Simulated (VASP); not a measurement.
Here is a VASP 6.6.1 calculation.

Contents of INCAR:

```
PREC     = Accurate       # precision mode
ENCUT    = 520            # plane-wave cutoff, eV
EDIFF    = 1E-7           # SCF threshold, eV
ISMEAR   = -1             # smearing method
SIGMA    = 0.02           # smearing width, eV
LREAL    = Auto         
LASPH    = True           # aspherical terms in the spheres
NELM     = 150            # most SCF steps
ALGO     = Normal         # electronic algorithm
ISIF     = 2              # what is computed and relaxed
LWAVE    = False          # write WAVECAR
LCHARG   = True           # write CHGCAR
ISPIN    = 2              # spin polarisation
MAGMOM   = 0 0 0 0 0 0 0 0 0 0 0 0 0 0 0 0 0 0 1 # initial moments
LORBIT   = 11             # projections on sites
GGA      = PE             # functional
IVDW     = 12             # dispersion correction
LELF     = True           # ELF
LVHAR    = True         
NBANDS   = 56             # bands
```

Contents of KPOINTS:

```
Automatic mesh
0
Gamma
  2 2 1
```

File POSCAR:

```
HC18
1.0
    7.3980000000      0.0000000000      0.0000000000
   -3.6990000000      6.4068560000      0.0000000000
    0.0000000000      0.0000000000     11.0000000000
C H
18 1
Direct
   -0.0034416456      0.0008757626      0.0883045350
    0.2200013709      0.1127269770      0.0857446460
   -0.0081044587      0.3319749221      0.0914497233
    0.2188274225      0.4454755152      0.1233206267
   -0.0034212678      0.6677640998      0.0883400995
    0.2200158153      0.7793961375      0.0856368450
    0.3305416512      0.0013334023      0.0804903914
    0.5521985150      0.1121547902      0.0792861952
    0.3323485177      0.3320267081      0.0919099111
    0.5516270212      0.4443542781      0.0857105862
    0.3323807730      0.6724550134      0.0916460338
    0.5516430397      0.7793919249      0.0855318369
    0.6630161567      0.0013170081      0.0803130596
    0.8849453643      0.1127010640      0.0854459002
    0.6630144470      0.3338124616      0.0804247454
    0.8849532856      0.4443280329      0.0855283206
    0.6634987631      0.6678029091      0.0883086306
    0.8855419894      0.7788115501      0.0880639329
    0.2188959395      0.4458028430      0.2254532806
```

Potentials or basis: VASP PAW PBE potentials, release 64 (C, H).

Launch:

```console
$ cat potpaw_PBE.64/C/POTCAR potpaw_PBE.64/H/POTCAR > POTCAR
$ mpirun -np 1 vasp_std > vasp.out
```

(1) Predict the site moments.

(2) Estimate the band gap on the k mesh.

Results:

(1) C +0.12, -0.06, +0.13, -0.02, +0.06, -0.03, -0.04 (each value once); H +0.05 μB.

(2) 0.28 eV.

Caveat: the k points lie up to 0.49 Å⁻¹ apart; there is no dipole correction, which matters where the two faces differ.

Run time: the PBE+D3(BJ) single point behind this (19 atoms in its input) took 10 min of wall time on one MPI rank of Intel Xeon Platinum 8488C (Sapphire Rapids). The host was shared with other jobs, which can slow a run.
